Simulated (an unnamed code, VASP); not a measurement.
# One calculation of C, two programs

```
C
1.0
    -1.23094    1.23094    1.87269
     1.23094   -1.23094    1.87269
     1.23094    1.23094   -1.87269
C
1
Direct
  0.00000 0.00000 0.00000
```

Alike in both runs: task relaxation of cell and atoms; functional r2SCAN; k mesh 10 × 10 × 10; occupations gaussian, width 0.1 eV; no spin polarisation.

|  | VASP | unnamed code |
| --- | --- | --- |
| version | VASP 6.6.1 | unnamed code |
| potentials or method | VASP PAW PBE potentials, release 64 (C), cutoff 600 eV | scalar-relativistic, plane waves, PAW |
| valence electrons in the cell | 4 | 4 |

|  | VASP | unnamed code | unnamed code less VASP |
| --- | --- | --- | --- |
| gap on the k mesh at the Fermi level, each at its own relaxed structure (eV) | none | none | - |
| relaxed volume (Å³/atom) | 7.42 | 8.77 | +1.355 |
| relaxed cell length with the largest relative difference (Å) | 3.083 | 3.570 | +0.4867 |

VASP's potentials were made for PBE, not for r2SCAN. A gap of «none» marks a metal or a gap that the smearing closes. One of these differences is far larger than is usual between the two programs; its cause wasn't traced.

The k mesh is coarse, so the values compare programs but aren't converged. Noted on VASP's run: the volume moved by over 15 %.
